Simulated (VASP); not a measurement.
# C: phonons with PBE+D3(BJ)

The system is C.

```xyz
2
Lattice="2.4648 0.0000 0.0000 -1.2324 2.1345 0.0000 0.0000 0.0000 3.5665" Properties=species:S:1:pos:R:3 pbc="T T T"
C     0.0000    1.4230    0.0000
C     1.2324    0.7115    0.0000
```

```yaml
Program: VASP 6.6.1
Task: phonons
Functional: PBE
Dispersion: D3(BJ)
Potentials_or_basis: VASP PAW PBE potentials, release 64 (C)
Cutoff: 520 eV
k_mesh: 18 × 18 × 12
Occupations: fermi-dirac, width 0.15 eV
Spin: no spin polarisation
Dipole_correction: no
Further_INCAR_settings: ALGO = Normal; EDIFF = 1e-08; IBRION = 6; POTIM = 0.015; NSW = 1
```

```yaml
Highest_phonon_frequency_at_Γ: 1562 cm⁻¹
Dispersion_energy_per_atom: -0.145 eV
```

Phonon frequencies in cm⁻¹ (negative: imaginary):
```tsv
q point	frequencies
(0.000, 0.000, 0.000)	0 0 0 870 1562 1562
```

It took 2.9 min on 1 thread of Intel(R) Xeon(R) Platinum 8559C (Emerald Rapids), with other jobs on the host, peak memory 0.34 GiB.
